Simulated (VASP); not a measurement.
# FeCu (Cmmm) in VASP: settings compared

The runs below take FeCu through single point, with PBE, r2SCAN.

All numbers are computed with VASP 6.6.1; they aren't measurements. Logs are shortened: lines on timing, memory, paths and dates and some standing lists are left out, and cuts for length are marked.

## 1. The cell of the first run

It takes space group Cmmm (No. 65, orthorhombic). The conventional cell has a = 2.877 Å, b = 3.976 Å, c = 4.138 Å, α = 90.00°, β = 90.00°, γ = 90.00°. Within 3.2 Å of Fe (site symmetry mmm) lie 6 Fe at 2.45 to 2.88 Å and 8 Cu at 2.52 to 2.87 Å. Within 3.2 Å of Cu (site symmetry mmm) lie 6 Cu at 2.45 to 2.88 Å and 8 Fe at 2.52 to 2.87 Å.

## 2. Single point, PBE, collinear spin, ferromagnetic start

The input, INCAR:

```
PREC     = Accurate       # precision mode
ENCUT    = 520            # plane-wave cutoff, eV
EDIFF    = 1E-7           # SCF threshold, eV
ISMEAR   = 0              # smearing method
SIGMA    = 0.1            # smearing width, eV
LREAL    = False          # projectors in reciprocal space
LASPH    = True           # aspherical terms in the spheres
NELM     = 150            # most SCF steps
ALGO     = Fast           # electronic algorithm
ISIF     = 2              # what is computed and relaxed
LWAVE    = False          # write WAVECAR
LCHARG   = False          # write CHGCAR
ISPIN    = 2              # spin polarisation
MAGMOM   = 4 0            # initial moments
LORBIT   = 11             # projections on sites
LMAXMIX  = 4              # l up to which the mixer works
GGA      = PE             # functional
NBANDS   = 20             # bands
```

The input, KPOINTS:

```
regular mesh
0
Gamma
  8 8 4
```

The input, POSCAR:

```
FeCu
1.0
    1.4382720000     -1.9879340000      0.0000000000
    1.4382720000      1.9879340000      0.0000000000
    0.0000000000      0.0000000000      4.1381350000
Fe Cu
1 1
Direct
    0.0000000000      0.0000000000      0.0000000000
    0.5000000000      0.5000000000      0.5000000000
```

Potentials or basis: VASP PAW PBE potentials, release 64 (Fe, Cu).

Started as:

```sh
$ cat potpaw_PBE.64/Fe/POTCAR potpaw_PBE.64/Cu/POTCAR > POTCAR
$ mpirun -np 1 vasp_std > vasp.out
```

OUTCAR:

```text
PREC = Accurate
   ENCUT = 520
   EDIFF = 1E-7
   ISMEAR = 0
   LREAL = False
   LASPH = True
   NELM = 150
   ISIF = 2
   ISPIN = 2
   LORBIT = 11
   GGA = PE

 ion  position               nearest neighbor table
   1  0.000  0.000  0.000-   2 2.52   2 2.52   2 2.52   2 2.52   2 2.87   2 2.87   2 2.87   2 2.87

   2  0.500  0.500  0.500-   1 2.52   1 2.52   1 2.52   1 2.52   1 2.87   1 2.87   1 2.87   1 2.87

  LATTYP: Found a base centered orthorhombic cell.
 ALAT       =     2.8765440000
 B/A-ratio  =     1.3821683242
 C/A-ratio  =     1.4385787250

  Lattice vectors:

 A1 = (   1.4382720000,  -1.9879340000,   0.0000000000)
 A2 = (   1.4382720000,   1.9879340000,   0.0000000000)
 A3 = (   0.0000000000,   0.0000000000,   4.1381350000)

Analysis of symmetry for initial positions (statically):
=====================================================================
 Subroutine PRICEL returns:
 Original cell was already a primitive cell.

 Routine SETGRP: Setting up the symmetry group for a
 base centered orthorhombic supercell.

 Subroutine GETGRP returns: Found  8 space group operations
 (whereof  8 operations were pure point group operations)
 out of a pool of  8 trial point group operations.

The static configuration has the point symmetry D_2h.

Analysis of symmetry for dynamics (positions and initial velocities):
=====================================================================
 Subroutine PRICEL returns:
 Original cell was already a primitive cell.

 Routine SETGRP: Setting up the symmetry group for a
 base centered orthorhombic supercell.

 Subroutine GETGRP returns: Found  8 space group operations
 (whereof  8 operations were pure point group operations)
 out of a pool of  8 trial point group operations.

The dynamic configuration has the point symmetry D_2h.

Analysis of structural, dynamic, and magnetic symmetry:
=====================================================================
 Subroutine PRICEL returns:
 Original cell was already a primitive cell.

 Routine SETGRP: Setting up the symmetry group for a
 base centered orthorhombic supercell.

 Subroutine GETGRP returns: Found  8 space group operations
 (whereof  8 operations were pure point group operations)
 out of a pool of  8 trial point group operations.

The overall configuration has the point symmetry D_2h.

 Subroutine INISYM returns: Found  8 space group operations
 (whereof  8 operations are pure point group operations),
 and found     1 'primitive' translations

----------------------------------------------------------------------------------------

                                     Primitive cell

  volume of cell :      23.6634

  direct lattice vectors                    reciprocal lattice vectors
     1.438272000 -1.987934000  0.000000000     0.347639389 -0.251517405  0.000000000
     1.438272000  1.987934000  0.000000000     0.347639389  0.251517405  0.000000000
     0.000000000  0.000000000  4.138135000     0.000000000  0.000000000  0.241654755

  length of vectors
     2.453672336  2.453672336  4.138135000     0.429085248  0.429085248  0.241654755

  position of ions in fractional coordinates (direct lattice)
     0.000000000  0.000000000  0.000000000
     0.500000000  0.500000000  0.500000000

  ion indices of the primitive-cell ions
   primitive index   ion index
                 1           1
                 2           2

----------------------------------------------------------------------------------------

 KPOINTS: regular mesh

Automatic generation of k-mesh.
 Grid dimensions read from file:
 generate k-points for:    8    8    4

 Generating k-lattice:

  Cartesian coordinates                     Fractional coordinates (reciprocal lattice)
     0.043454924 -0.031439676  0.000000000     0.125000000  0.000000000  0.000000000
     0.043454924  0.031439676  0.000000000     0.000000000  0.125000000  0.000000000
     0.000000000  0.000000000  0.060413689     0.000000000  0.000000000  0.250000000

  Length of vectors
     0.053635656  0.053635656  0.060413689

  Shift w.r.t. Gamma in fractional coordinates (k-lattice)
     0.000000000  0.000000000  0.000000000

 Subroutine IBZKPT returns following result:
 ===========================================

 Found     63 irreducible k-points:

 Following reciprocal coordinates:
            Coordinates               Weight
  0.000000  0.000000  0.000000      1.000000
  0.125000  0.000000  0.000000      4.000000
  0.250000  0.000000  0.000000      4.000000
  0.375000  0.000000  0.000000      4.000000
  0.500000  0.000000  0.000000      2.000000
  0.125000  0.125000  0.000000      2.000000
[... 16 lines left out ...]
  0.125000  0.000000  0.250000      8.000000
  0.250000  0.000000  0.250000      8.000000
 [... further k-points ...]
   k-points           NKPTS =     63   k-points in BZ     NKDIM =     63   number of bands    NBANDS=     20
   number of dos      NEDOS =    301   number of ions     NIONS =      2
   total plane-waves  NPLWV =  10368
   dimension x,y,z NGX =    18 NGY =   18 NGZ =   32
   dimension x,y,z NGXF=    36 NGYF=   36 NGZF=   64
   ions per type =               1   1
   NGX,Y,Z   is equivalent  to a cutoff of  12.20, 12.20, 12.86 a.u.
   NGXF,Y,Z  is equivalent  to a cutoff of  24.39, 24.39, 25.71 a.u.
 SYSTEM =  unknown system
   PREC   = accura    normal or accurate (medium, high low for compatibility)
   ISTART =      0    job   : 0-new  1-cont  2-samecut
   ICHARG =      2    charge: 1-file 2-atom 10-const
   ISPIN  =      2    spin polarized calculation?
   LNONCOLLINEAR =      F non collinear calculations
   LSORBIT =      F    spin-orbit coupling
   LASPH  =      T    aspherical Exc in radial PAW
   ENCUT  =  520.0 eV  38.22 Ry    6.18 a.u.   4.56  4.56  7.69*2*pi/ulx,y,z
   NELM   =    150;   NELMIN=  2; NELMDL= -5     # of ELM steps
   EDIFF  = 0.1E-06   stopping-criterion for ELM
   LREAL  =      F    real-space projection
   EDIFFG = 0.1E-05   stopping-criterion for IOM
   NSW    =      0    number of steps for IOM
   IBRION =     -1    ionic relax: 0-MD 1-quasi-New 2-CG
   NFREE  =      0    steps in history (QN), initial steepest desc. (CG)
   ISIF   =      2    stress and relaxation
   ISYM   =      2    0-nonsym 1-usesym 2-fastsym
   POTIM  = 0.5000    time-step for ionic-motion
   TEBEG  =    0.0;   TEEND  =   0.0 temperature during run
   PSTRESS=    0.0 pullay stress
   NELECT =      19.0000    total number of electrons
   NUPDOWN=      -1.0000    fix difference up-down
   EMIN   =  10.00;   EMAX   =-10.00  energy-range for DOS
   EFERMI =   0.00;   METHOD = LEGACY
   ISMEAR =     0;   SIGMA  =   0.10  broadening in eV -4-tet -1-fermi 0-gaus
   EFERMI_NEDOS =   21; number of points for ismear=-14 and -15
   IALGO  =     68    algorithm
   IMIX   =      4    mixing-type and parameters
     AMIX     =   0.40;   BMIX     =  1.00
     AMIX_MAG =   1.60;   BMIX_MAG =  1.00
  volume/ion in A,a.u.               =      11.83        79.84
  Fermi-wavevector in a.u.,A,eV,Ry     =   1.521599  2.875405 31.501064  2.315263
  Thomas-Fermi vector in A             =   2.630292
   LORBIT       =     11    0 simple, 1 ext, 2 COOP (PROOUT), +10 PAW based schemes
   GGA     = PE    functional components
   LHFCALC =     F    Hartree Fock is set to
   AEXX    =    0.0000 exact exchange contribution
   IVDW    =     0    specifies the selected vdW correction
   LEPSILON=     F    determine dielectric tensor
   LRPA    =     F    only Hartree local field effects (RPA)
 spin polarized calculation
 RMM-DIIS sequential band-by-band and
 Gauss-broadening in eV      SIGMA  =   0.10
  energy-cutoff  :      520.00
  volume of cell :       23.66
 maximum number of plane-waves:       651
   NGX =  9   NGY =  9   NGZ = 15

 number of electron      18.9999983 magnetization       2.6198630

 Free energy of the ion-electron system (eV)
  ---------------------------------------------------
  ext. energy  EPLUGINS =         0.00000000
  ---------------------------------------------------
  free energy    TOTEN  =       -11.64124579 eV

  energy without entropy =      -11.63180593  energy(sigma->0) =      -11.63652586

 E-fermi :   6.6936     XC(G=0): -12.8001

 val. band max:        6.6906307356   @ k =  -0.2500   0.2500   0.2500
 cond. band min:       6.6973075138   @ k =   0.5000   0.1250   0.5000
 fundamental gap:      0.0066767782
 Fermi energy:         6.6936477651

 spin component 1

 k-point     1 :       0.0000    0.0000    0.0000
  band No.  band energies     occupation
      1      -2.3250      1.00000
      2       1.5194      1.00000
      3       2.7573      1.00000
      4       3.6154      1.00000
      5       3.6293      1.00000
      6       3.8138      1.00000
[... 12 lines left out ...]
     19      31.8380      0.00000
     20      31.9885      0.00000

 k-point     2 :       0.1250    0.0000    0.0000
  band No.  band energies     occupation
      1      -1.8648      1.00000
      2       1.7884      1.00000
      3       2.8101      1.00000
      4       3.5563      1.00000
      5       3.6340      1.00000
      6       3.9580      1.00000
[... 12 lines left out ...]
     19      31.0022      0.00000
     20      33.2900      0.00000
[... 465 lines left out ...]
      3       2.8721      1.00000
      4       3.4441      1.00000
      5       3.5259      1.00000
      6       3.8280      1.00000
[... 12 lines left out ...]
     19      30.8953      0.00000
     20      31.6290      0.00000

 k-point    24 :       0.2500    0.0000    0.2500
  band No.  band energies     occupation
      1      -0.1185      1.00000
      2       2.1968      1.00000
      3       2.8658      1.00000
      4       3.1374      1.00000
      5       3.2816      1.00000
      6       3.8370      1.00000
[... 12 lines left out ...]
     19      29.4027      0.00000
     20      32.5918      0.00000

 [... further k-points ...]

 spin component 2

 k-point     1 :       0.0000    0.0000    0.0000
  band No.  band energies     occupation
      1      -2.2417      1.00000
      2       1.9965      1.00000
      3       2.9345      1.00000
      4       4.0769      1.00000
      5       4.2631      1.00000
      6       4.5373      1.00000
[... 12 lines left out ...]
     19      31.7112      0.00000
     20      32.2706      0.00000

 k-point     2 :       0.1250    0.0000    0.0000
  band No.  band energies     occupation
      1      -1.7793      1.00000
      2       2.2404      1.00000
      3       2.9895      1.00000
      4       3.8639      1.00000
      5       4.2715      1.00000
      6       4.3974      1.00000
[... 12 lines left out ...]
     19      30.9424      0.00000
     20      33.6127      0.00000
[... 465 lines left out ...]
      3       3.0170      1.00000
      4       3.7211      1.00000
      5       4.1471      1.00000
      6       4.3718      1.00000
[... 12 lines left out ...]
     19      31.1394      0.00000
     20      31.6093      0.00000

 k-point    24 :       0.2500    0.0000    0.2500
  band No.  band energies     occupation
      1      -0.0021      1.00000
      2       2.4842      1.00000
      3       3.2525      1.00000
      4       3.2736      1.00000
      5       4.1713      1.00000
      6       4.4193      1.00000
[... 12 lines left out ...]
     19      29.5958      0.00000
     20      32.5219      0.00000

 [... further k-points ...]

------------------------ aborting loop because EDIFF is reached ----------------------------------------

  FORCE on cell =-STRESS in cart. coord.  units (eV):
  Direction    XX          YY          ZZ          XY          YZ          ZX
  --------------------------------------------------------------------------------------
  -------------------------------------------------------------------------------------
  Total        0.2883641      0.1516198      0.3269861      0.0000000      0.0000000      0.0000000
  in kB       19.5242414     10.2657042     22.1392187      0.0000000      0.0000000      0.0000000
  external PRESSURE =      17.3097215 kB  Pullay stress =       0.0000000 kB

 VOLUME and BASIS-vectors are now :
 -----------------------------------------------------------------------------
  energy-cutoff  :      520.00
  volume of cell :       23.66
      direct lattice vectors                 reciprocal lattice vectors
     1.438272000 -1.987934000  0.000000000     0.347639389 -0.251517405  0.000000000
     1.438272000  1.987934000  0.000000000     0.347639389  0.251517405  0.000000000
     0.000000000  0.000000000  4.138135000     0.000000000  0.000000000  0.241654755

 POSITION                                       TOTAL-FORCE (eV/Angst)
 -----------------------------------------------------------------------------------
      0.00000      0.00000      0.00000         0.000000      0.000000      0.000000
      1.43827      0.00000      2.06907        -0.000000     -0.000000      0.000000
 -----------------------------------------------------------------------------------
    total drift:                               -0.000000     -0.000000     -0.000000

  FREE ENERGIE OF THE ION-ELECTRON SYSTEM (eV)
  ---------------------------------------------------
  free  energy   TOTEN  =       -11.6412457935 eV

  energy  without entropy=      -11.6318059338  energy(sigma->0) =      -11.63652586

 total charge

# of ion       s       p       d       tot
------------------------------------------
    1        0.456   0.461   6.208   7.126
    2        0.470   0.439   9.136  10.045
--------------------------------------------------
tot          0.926   0.901  15.344  17.171

 magnetization (x)

# of ion       s       p       d       tot
------------------------------------------
    1        0.003  -0.010   2.569   2.563
    2       -0.015  -0.044   0.126   0.068
--------------------------------------------------
tot         -0.012  -0.054   2.696   2.630
```

Wall time 63 s (1 thread of Intel Xeon 8259CL, shared host); peak memory 0.17 GiB.

What came out:

```yaml
Free_energy: -11.6412 eV
Pressure: 1.7 GPa
Net_moment: 2.62 μB per cell
Site_moments: Fe +2.56; Cu +0.07 μB
Valence_electrons_inside_the_program's_atomic_spheres: Fe 7.13; Cu 10.04
```

Caveat: the k points lie up to 0.38 Å⁻¹ apart.

## 3. Single point, PBE

The input, INCAR:

```
ALGO = Fast ; EDIFF = 1E-6
ENCUT = 520 ; GGA = PE
ISIF = 2 ; ISMEAR = 0
LASPH = T ; LCHARG = F
LREAL = F ; LWAVE = F
NBANDS = 16 ; NELM = 100
PREC = Accurate ; SIGMA = 0.1
```

The input, KPOINTS:

```
k-points
0
Gamma
  18 18 10
```

POSCAR is that of step 2.

Potentials or basis: VASP PAW PBE potentials, release 64 (Fe, Cu).

Started as:

```sh
$ cat potpaw_PBE.64/Fe/POTCAR potpaw_PBE.64/Cu/POTCAR > POTCAR
$ mpirun -np 1 vasp_std > vasp.out
```

Wall time 4.5 min (1 thread of Intel Xeon 8259CL, shared host); peak memory 0.33 GiB.

Results (log left out):

```yaml
Free_energy: -11.0254 eV
Pressure: -9.2 GPa
Band_gap_on_the_k_mesh: zero (an odd number of electrons rules out a gap without spin polarisation)
```

Stress tensor (GPa, compression positive):
```
-12.29   0.00   0.00
  0.00 -11.95   0.00
  0.00   0.00  -3.42
```

Levels at points of the mesh, in eV from the Fermi level:
```csv
k point,band 7,band 8,band 9,band 10,band 11,band 12
"(0.00, 0.00, 0.00)",-1.98,-1.73,-0.27,0.04,0.28,0.40
"(0.50, 0.00, 0.00)",-2.08,-1.87,0.07,0.35,0.77,2.60
"(0.50, 0.50, 0.00)",-0.82,-0.08,0.15,0.34,1.22,6.42
"(0.00, 0.00, 0.50)",-2.11,-1.98,-1.69,-0.05,-0.03,0.26
"(0.50, 0.00, 0.50)",-0.85,-0.25,0.11,0.21,0.30,0.72
"(0.50, 0.50, 0.50)",-1.32,-1.03,-0.30,1.22,4.45,4.64
```

Caveat: the cell stands under tension; the run has no spin polarisation. Spin polarisation is off, so any magnetic state and its effect on volume and gap are missing.

[end of part 1 of 2]
